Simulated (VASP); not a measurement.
Here is a VASP 6.6.1 calculation.

INCAR

```
SYSTEM = OsBrCl
PREC     = Accurate       ! precision mode
ENCUT    = 520            ! plane-wave cutoff, eV
EDIFF    = 1E-6           ! SCF threshold, eV
ISMEAR   = 0              ! smearing method
SIGMA    = 0.01           ! smearing width, eV
LREAL    = .FALSE.        ! projectors in reciprocal space
LASPH    = .TRUE.         ! aspherical terms in the spheres
NELM     = 100            ! most SCF steps
ALGO     = Normal         ! electronic algorithm
ISIF     = 2              ! what is computed and relaxed
LWAVE    = .FALSE.        ! write WAVECAR
LCHARG   = .FALSE.        ! write CHGCAR
LDIPOL   = .TRUE.       
IDIPOL   = 3            
DIPOL    = 0.5 0.5 0.301
NBANDS   = 18             ! bands
```

File KPOINTS:

```
Automatic mesh
0
G
  12 12 1
  0 0 0
```

POSCAR

```
OsBrCl
1.0
    3.7160303844      0.0000000000      0.0000000000
   -1.8580151922      3.2181767141      0.0000000000
    0.0000000000      0.0000000000     29.9062340536
Os Cl Br
1 1 1
Direct
    0.0000000000      0.0000000000      0.3016662236
    0.3333333333      0.6666666667      0.3418530660
    0.6666666667      0.3333333333      0.2593025084
```

Potentials or basis: VASP PAW LDA potentials, release 64 (Os, Cl, Br).

Launch:

```console
$ cat potpaw_LDA.64/Os/POTCAR potpaw_LDA.64/Cl/POTCAR potpaw_LDA.64/Br/POTCAR > POTCAR
$ mpirun -np 1 vasp_std > vasp.out
```

Problem. Estimate the largest force.

Solution. 0.811 eV/Å.

Problem. Predict the band gap on the k mesh.

Solution. 1.15 eV.

Forces in eV/Å, atoms in the order of the input:
```
Os   0.000  0.000 -0.106
Cl   0.000  0.000 -0.705
Br   0.000  0.000  0.811
```

Caveat: spin-orbit coupling is left out, which moves the levels of the heavy elements.

Timing: the LDA single point behind this (3 atoms in its input) needed 1.8 min of wall time on one MPI rank of Intel Xeon 6975P-C (Granite Rapids). The host was shared with other jobs.
